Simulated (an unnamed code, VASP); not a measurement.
Hf: VASP beside the unnamed code

```xyz
12
Lattice="6.3397 0.0000 0.0000 0.0000 5.0197 0.0000 0.0000 0.0000 26.5532" Properties=species:S:1:pos:R:3 pbc="T T T"
Hf    3.1698    3.7648    8.0000
Hf    0.0000    3.7648    8.0000
Hf    4.7548    1.2549    8.9151
Hf    1.5849    1.2549    8.9151
Hf    4.7548    3.7648   10.7452
Hf    1.5849    3.7648   10.7452
Hf    0.0002    1.2713   11.6914
Hf    3.1698    1.2565   11.6727
Hf    0.0002    3.7805   13.4157
Hf    3.1696    3.7676   13.4839
Hf    1.6167    1.2566   14.3385
Hf    4.7232    1.2556   14.3382
```

Alike in both runs: task single point; functional PBE; dispersion D3(BJ); k mesh 3 × 4 × 1; occupations gaussian, width 0.1 eV; no spin polarisation.

```csv
,VASP,unnamed code
version,VASP 6.6.1,unnamed code
potentials or method,"VASP PAW PBE potentials, release 64 (Hf_pv)","scalar-relativistic, plane waves, PAW"
plane-wave cutoff (eV),520,420
valence electrons in the cell,120,312
```

VASP gave:

```
gap on the k mesh at the Fermi level (eV) : none
rms of the force components (eV/Å)        : 0.186
```

Task: Estimate the unnamed code's values.

Result: gap on the k mesh at the Fermi level (eV): none; rms of the force components (eV/Å): 0.176.

Atom by atom the forces differ by 0.015 eV/Å (rms over components). A gap of «none» marks a metal or a gap that the smearing closes. VASP's potentials hold 120 valence electrons a cell and the unnamed code's 312, so a difference there can come from the potentials and not from the codes.

Spin-orbit coupling is off throughout.

Cost of the runs:

- unnamed code: 23 s of wall time on 4 threads of an Intel Xeon Platinum 8259CL (Skylake/Cascade Lake), started by `dft run input.yaml --threads 4 --pin off --max-ram 12288MiB --backend cpu --events-out ev --progress --plain --runs-dir out`.

Each time is that of a single run on a shared host, so it is rough. A run may also have computed things that aren't shown. The unnamed code was a development build. These times show the scale of the cost.
